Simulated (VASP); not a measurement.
A run of VASP 6.6.1 is set up as follows.

INCAR

```
SYSTEM = Ir
PREC     = Accurate       ! precision mode
ENCUT    = 500            ! plane-wave cutoff, eV
EDIFF    = 1E-7           ! SCF threshold, eV
ISMEAR   = -1             ! smearing method
SIGMA    = 0.1            ! smearing width, eV
LREAL    = .FALSE.        ! projectors in reciprocal space
LASPH    = .TRUE.         ! aspherical terms in the spheres
NELM     = 120            ! most SCF steps
ALGO     = Normal         ! electronic algorithm
ISIF     = 3              ! what is computed and relaxed
LWAVE    = .FALSE.        ! write WAVECAR
LCHARG   = .FALSE.        ! write CHGCAR
IBRION   = 2              ! ionic algorithm
NSW      = 60             ! ionic steps
EDIFFG   = -0.005         ! ionic threshold
GGA_COMPAT= .FALSE.      
NELMIN   = 4
```

Contents of KPOINTS:

```
regular mesh
0
G
  17 17 17
  0 0 0
```

Contents of POSCAR:

```
Ir
1.0
    0.0000000000      1.9058453410      1.9058453410
    1.9058453410      0.0000000000      1.9058453410
    1.9058453410      1.9058453410      0.0000000000
Ir
1
Direct
    0.0000000000      0.0000000000      0.0000000000
```

Potentials or basis: VASP PAW LDA potentials, release 64 (Ir).

The run is started by

```bash
$ cat potpaw_LDA.64/Ir/POTCAR > POTCAR
$ mpirun -np 1 vasp_std > vasp.out
```

(1) Predict the band gap on the k mesh.

(2) Predict the relaxed cell.

(3) Predict the space group after relaxing (to 0.1 Å).

(4) Predict the relaxed volume.

Results:

(1) zero (an odd number of electrons rules out a gap without spin polarisation).

(2) a = 2.701 Å, b = 2.701 Å, c = 2.701 Å, α = 60.00°, β = 60.00°, γ = 60.00°.

(3) Fm-3m (No. 225).

(4) 13.93 Å³/atom.

Caveat: spin-orbit coupling is left out, which moves the levels of the heavy elements.

Time and hardware: the LDA cell relaxation behind this took 54 s on one MPI rank of Intel Xeon 8259CL. The host was shared with other jobs.
